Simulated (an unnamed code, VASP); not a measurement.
EuS: VASP beside the unnamed code

POSCAR

```
EuS
1.0
    0.0000000000      3.0369167916      3.0369167916
    3.0369167916      0.0000000000      3.0369167916
    3.0369167916      3.0369167916      0.0000000000
Eu S
1 1
Direct
    0.0000000000      0.0000000000      0.0000000000
    0.5000000000      0.5000000000      0.5000000000
```

INCAR.step1

```
SYSTEM = EuS
  ALGO = Normal
  EDIFF = 1E-5
  ENCUT = 800
  GGA = PE
  GGA_COMPAT = .False.
  ISMEAR = -1
  ISPIN = 2
  LASPH = .True.
  LCHARG = .False.
  LMAXMIX = 6
  LREAL = .False.
  LWAVE = .True.
  MAGMOM = 7 0
  NBANDS = 22
  NELM = 200
  PREC = Accurate
  SIGMA = 0.05
```

File INCAR.step2:

```
SYSTEM = EuS
  ALGO = Normal
  EDIFF = 1E-6
  ENCUT = 800
  GGA_COMPAT = .False.
  ISIF = 2
  ISMEAR = -1
  ISPIN = 2
  ISTART = 1
  LASPH = .True.
  LCHARG = .False.
  LMAXMIX = 6
  LMIXTAU = .True.
  LORBIT = 11
  LREAL = .False.
  LWAVE = .False.
  MAGMOM = 7 0
  METAGGA = R2SCAN
  NBANDS = 22
  NELM = 200
  PREC = Accurate
  SIGMA = 0.05
```

File KPOINTS:

```
k-points
0
Gamma
  8 8 8
  0 0 0
```

The input input.yaml:

```yaml
crystal:
  lattice:
    - [0.0, 3.0369167916, 3.0369167916]
    - [3.0369167916, 0.0, 3.0369167916]
    - [3.0369167916, 3.0369167916, 0.0]
  atoms:
    - { symbol: Eu, position: [0.0, 0.0, 0.0], spin: 7.0 }
    - { symbol: S, position: [0.5, 0.5, 0.5] }
hamiltonian:
  xc: r2scan
  pseudopotentials: { kind: paw }
magnetization:
  spin_polarized: true
kpoints:
  mp_grid: { grid: [8, 8, 8] }
scf:
  occupations: { method: fermi_dirac, width: 0.05 }
output:
  forces: true
  stress: true
  eigenvalues: true
  write_density: true
  write_potential: true
  elf: true
  volumetric_format: npy
```

Alike in both runs: task single point; functional r2SCAN; k mesh 8 × 8 × 8; occupations fermi-dirac, width 0.05 eV; collinear spin.

|  | VASP | unnamed code |
| --- | --- | --- |
| version | VASP 6.6.1 | unnamed code |
| potentials or method | VASP PAW PBE potentials, release 64 (Eu, S) | unnamed-code PAW |
| plane-wave cutoff (eV) | 800 | 500 |
| valence electrons in the cell | 23 | 23 |

VASP gave:

- gap on the k mesh at the Fermi level (eV): none
- pressure (GPa): -4.8
- net moment per atom (μB): 3.50
- size of the moment on the site where the two differ most (μB): 6.55

Problem. Which values does the unnamed code return?

Solution. gap on the k mesh at the Fermi level (eV): none; pressure (GPa): -4.4; net moment per atom (μB): 3.50; size of the moment on the site where the two differ most (μB): 6.85.

VASP's potentials were made for PBE, not for r2SCAN. Site moments also hang on the region over which each program counts them. A gap of «none» marks a metal or a gap that the smearing closes.

Spin-orbit coupling is off throughout. Noted on the unnamed code's run: the magnetic or orbital state may not be the lowest.

Run times:

- unnamed code: 7.7 s of wall time on 2 threads of an Intel Xeon at 2.8 GHz (Skylake/Cascade Lake), started by `dft run input.yaml --threads 2 --pin off --max-ram 5632MiB --backend cpu --events-out ev --progress --plain --runs-dir out`.

Each run was timed once on a host shared with other jobs, which can slow it. A time includes anything else that the run computed. The unnamed code was a development build. These times show the scale of the cost.
